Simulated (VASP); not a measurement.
# Ga4As4 in VASP: single point with PBE

Aim: the single point of Ga4As4 with PBE.

Program: VASP 6.6.1. These are calculated values, not measurements. Logs are shortened: lines on timing, memory, paths and dates and some standing lists are left out, and cuts for length are marked.

### Step 1. The cell of the first run

The cell holds a cluster in a box, 8 atoms: a = 12.500 Å, b = 12.300 Å, c = 13.300 Å, α = 90.00°, β = 90.00°, γ = 90.00°.

### Step 2. Single point, PBE, collinear spin

Input file INCAR:

```
PREC     = Accurate       # precision mode
ENCUT    = 400            # plane-wave cutoff, eV
EDIFF    = 1E-6           # SCF threshold, eV
ISMEAR   = 0              # smearing method
SIGMA    = 0.05           # smearing width, eV
LREAL    = F              # projectors in reciprocal space
LASPH    = T              # aspherical terms in the spheres
NELM     = 200            # most SCF steps
ALGO     = Normal         # electronic algorithm
ISIF     = 2              # what is computed and relaxed
LWAVE    = F              # write WAVECAR
LCHARG   = F              # write CHGCAR
ISPIN    = 2              # spin polarisation
MAGMOM   = 0.4 0.4 0.4 0.4 0.4 0.4 0.4 0.4 # initial moments
LORBIT   = 11             # projections on sites
GGA      = PE             # functional
NBANDS   = 50             # bands
GGA_COMPAT= F
```

Input file KPOINTS:

```
regular mesh
0
Gamma
  1 1 1
```

Input file POSCAR:

```
GaAs
1.0
   12.5000000000      0.0000000000      0.0000000000
    0.0000000000     12.3000000000      0.0000000000
    0.0000000000      0.0000000000     13.3000000000
Ga As
4 4
Direct
    0.4701050332      0.4691118356      0.6098373970
    0.3743725251      0.3513596821      0.4170482597
    0.6077857349      0.3913336943      0.4363313884
    0.5297390068      0.6216470413      0.4222230327
    0.4930644164      0.4637877836      0.3075764436
    0.3440380689      0.3259278633      0.5941178445
    0.6500994452      0.3608262811      0.6028390236
    0.5313787673      0.6508390707      0.6019882087
```

Potentials or basis: VASP PAW PBE potentials, release 64 (Ga_d, As).

Launch:

```sh
$ cat potpaw_PBE.64/Ga_d/POTCAR potpaw_PBE.64/As/POTCAR > POTCAR
$ mpirun -np 1 vasp_gam > vasp.out
```

OUTCAR:

```text
PREC = Accurate
   ENCUT = 400
   EDIFF = 1E-6
   ISMEAR = 0
   LREAL = F
   LASPH = T
   NELM = 200
   ISIF = 2
   ISPIN = 2
   LORBIT = 11
   GGA = PE

 ion  position               nearest neighbor table
   1  0.470  0.469  0.610-   8 2.37   6 2.37   7 2.62
   2  0.374  0.351  0.417-   6 2.41   5 2.50
   3  0.608  0.391  0.436-   7 2.31   5 2.40
   4  0.530  0.622  0.422-   8 2.42   5 2.51
   5  0.493  0.464  0.308-   3 2.40   2 2.50   4 2.51
   6  0.344  0.326  0.594-   1 2.37   2 2.41
   7  0.650  0.361  0.603-   3 2.31   1 2.62
   8  0.531  0.651  0.602-   1 2.37   4 2.42

  LATTYP: Found a simple orthorhombic cell.
 ALAT       =    12.3000000000
 B/A-ratio  =     1.0162601626
 C/A-ratio  =     1.0813008130

  Lattice vectors:

 A1 = (   0.0000000000, -12.3000000000,   0.0000000000)
 A2 = (  12.5000000000,   0.0000000000,   0.0000000000)
 A3 = (   0.0000000000,   0.0000000000,  13.3000000000)

Analysis of symmetry for initial positions (statically):
=====================================================================
 Subroutine PRICEL returns:
 Original cell was already a primitive cell.

 Routine SETGRP: Setting up the symmetry group for a
 simple orthorhombic supercell.

 Subroutine GETGRP returns: Found  1 space group operations
 (whereof  1 operations were pure point group operations)
 out of a pool of  8 trial point group operations.

The static configuration has the point symmetry C_1 .

Analysis of symmetry for dynamics (positions and initial velocities):
=====================================================================
 Subroutine PRICEL returns:
 Original cell was already a primitive cell.

 Routine SETGRP: Setting up the symmetry group for a
 simple orthorhombic supercell.

 Subroutine GETGRP returns: Found  1 space group operations
 (whereof  1 operations were pure point group operations)
 out of a pool of  8 trial point group operations.

The dynamic configuration has the point symmetry C_1 .

Analysis of structural, dynamic, and magnetic symmetry:
=====================================================================
 Subroutine PRICEL returns:
 Original cell was already a primitive cell.

 Routine SETGRP: Setting up the symmetry group for a
 simple orthorhombic supercell.

 Subroutine GETGRP returns: Found  1 space group operations
[... 128 lines left out ...]
   NGX = 41   NGY = 41   NGZ = 43

 number of electron      71.9999955 magnetization       1.9999969

 Free energy of the ion-electron system (eV)
  ---------------------------------------------------
  ext. energy  EPLUGINS =         0.00000000
  ---------------------------------------------------
  free energy    TOTEN  =       -25.74150864 eV

  energy without entropy =      -25.74150864  energy(sigma->0) =      -25.74150864

 E-fermi :  -3.9171     XC(G=0):  -1.7041

 val. band max:       -4.2095813035   @ k =   0.0000   0.0000   0.0000
 cond. band min:      -3.6376580113   @ k =   0.0000   0.0000   0.0000
 fundamental gap:      0.5719232922
 Fermi energy:        -3.9171499397

 spin component 1

 k-point     1 :       0.0000    0.0000    0.0000
  band No.  band energies     occupation
      1     -19.1092      1.00000
      2     -19.0455      1.00000
      3     -19.0363      1.00000
      4     -19.0078      1.00000
      5     -18.9740      1.00000
      6     -18.7008      1.00000
[... 40 lines left out ...]
     47       0.2544      0.00000
     48       0.3344      0.00000
 Fermi energy:        -3.9171499397

 spin component 2

 k-point     1 :       0.0000    0.0000    0.0000
  band No.  band energies     occupation
      1     -19.1046      1.00000
      2     -19.0518      1.00000
      3     -19.0395      1.00000
      4     -19.0043      1.00000
      5     -18.9712      1.00000
      6     -18.6983      1.00000
[... 40 lines left out ...]
     47       0.3872      0.00000
     48       0.4460      0.00000
 [bands above 48 left out]

------------------------ aborting loop because EDIFF is reached ----------------------------------------

  FORCE on cell =-STRESS in cart. coord.  units (eV):
  Direction    XX          YY          ZZ          XY          YZ          ZX
  --------------------------------------------------------------------------------------
  -------------------------------------------------------------------------------------
  Total       -0.1386604     -0.0622990      0.0034728      0.0886743      0.0160853      0.0020020
  in kB       -0.1086416     -0.0488118      0.0027210      0.0694771      0.0126030      0.0015686
  external PRESSURE =      -0.0515775 kB  Pullay stress =       0.0000000 kB

 VOLUME and BASIS-vectors are now :
 -----------------------------------------------------------------------------
  energy-cutoff  :      400.00
  volume of cell :     2044.88
      direct lattice vectors                 reciprocal lattice vectors
    12.500000000  0.000000000  0.000000000     0.080000000  0.000000000  0.000000000
     0.000000000 12.300000000  0.000000000     0.000000000  0.081300813  0.000000000
     0.000000000  0.000000000 13.300000000     0.000000000  0.000000000  0.075187970

 POSITION                                       TOTAL-FORCE (eV/Angst)
 -----------------------------------------------------------------------------------
      5.87631      5.77008      8.11084         0.013646     -0.022144     -0.004097
      4.67966      4.32172      5.54674        -0.011524     -0.021114     -0.031395
      7.59732      4.81340      5.80321        -0.004724      0.009961      0.016690
      6.62174      7.64626      5.61557         0.007738      0.008173     -0.010704
      6.16331      5.70459      4.09077         0.005620     -0.001633     -0.045313
      4.30048      4.00891      7.90177        -0.026951     -0.014126      0.042326
      8.12624      4.43816      8.01776         0.008722     -0.003419     -0.002819
      6.64223      8.00532      8.00644         0.007473      0.044301      0.035312
 -----------------------------------------------------------------------------------
    total drift:                               -0.000538     -0.002506     -0.000660

  FREE ENERGIE OF THE ION-ELECTRON SYSTEM (eV)
  ---------------------------------------------------
  free  energy   TOTEN  =       -25.7415086424 eV

  energy  without entropy=      -25.7415086424  energy(sigma->0) =      -25.74150864

 total charge

# of ion       s       p       d       tot
------------------------------------------
    1        0.944   0.730   9.969  11.644
    2        1.046   0.553   9.949  11.548
    3        0.993   0.659   9.959  11.611
    4        1.053   0.540   9.947  11.540
    5        1.299   1.397   0.030   2.726
    6        1.292   1.389   0.023   2.704
    7        1.298   1.363   0.021   2.682
    8        1.292   1.389   0.023   2.704
--------------------------------------------------
tot          9.217   8.019  39.923  57.159

 magnetization (x)

# of ion       s       p       d       tot
------------------------------------------
    1       -0.011  -0.013   0.015  -0.009
    2       -0.004   0.002   0.003   0.001
    3       -0.006  -0.013   0.006  -0.013
    4       -0.004   0.004   0.003   0.003
    5        0.000  -0.012  -0.000  -0.012
    6        0.004   0.265   0.000   0.269
    7        0.005   0.385   0.001   0.390
    8        0.004   0.267   0.001   0.272
--------------------------------------------------
tot         -0.012   0.885   0.028   0.901
```

OSZICAR:

```text
N       E                     dE             d eps       ncg     rms          rms(c)
DAV:   1     0.413068368810E+03    0.41307E+03   -0.24908E+04   248   0.853E+02
DAV:   2     0.284337519409E+02   -0.38463E+03   -0.37814E+03   296   0.201E+02
[... 20 lines left out ...]
DAV:  23    -0.257414638583E+02   -0.61963E-04   -0.43034E-06   196   0.335E-03    0.690E-04
DAV:  24    -0.257414913294E+02   -0.27471E-04   -0.16102E-06   166   0.217E-03    0.410E-04
DAV:  25    -0.257415017257E+02   -0.10396E-04   -0.68943E-07   176   0.175E-03    0.243E-04
DAV:  26    -0.257415052443E+02   -0.35186E-05   -0.17278E-07   152   0.110E-03    0.137E-04
DAV:  27    -0.257415076535E+02   -0.24091E-05   -0.14196E-07   144   0.874E-04    0.894E-05
DAV:  28    -0.257415086424E+02   -0.98896E-06   -0.64956E-08   128   0.681E-04
   1 F= -.25741509E+02 E0= -.25741509E+02  d E =-.399217E-15  mag=     2.0000
```

stdout:

```text
POSCAR found type information on POSCAR GaAs
 POSCAR found :  2 types and       8 ions
 scaLAPACK will be used
 LDA part: xc-table for (Slater+PW92), standard interpolation
 POSCAR, INCAR and KPOINTS ok, starting setup
 FFT: planning ... GRIDC
 FFT: planning ... GRID_SOFT
 FFT: planning ... GRID
 WAVECAR not read
 entering main loop
```

Run time: 17 min. Hardware: 1 thread of Intel Xeon 8259CL, shared host; peak memory 1.4 GiB.

What came out:

| Item | Value |
| --- | --- |
| Free energy | -25.7415 eV |
| Largest force | 0.057 eV/Å |
| Gap between the frontier levels | 0.57 eV |
| Net moment | 2.00 μB per cell |
| Site moments | Ga -0.01, +0.00 (each value once); As -0.01, +0.27, +0.39 (each value once) μB |
| Valence electrons inside the program's atomic spheres | Ga 11.64, 11.55, 11.61, 11.54; As 2.73, 2.70, 2.68 (each value once) |

Forces on the atoms (eV/Å):
```
Ga   0.014 -0.022 -0.004
Ga  -0.012 -0.021 -0.031
Ga  -0.005  0.010  0.017
Ga   0.008  0.008 -0.011
As   0.006 -0.002 -0.045
As  -0.027 -0.014  0.042
As   0.009 -0.003 -0.003
As   0.007  0.044  0.035
```

Caveat: semilocal functionals underestimate gaps, and a narrow one can read as zero.
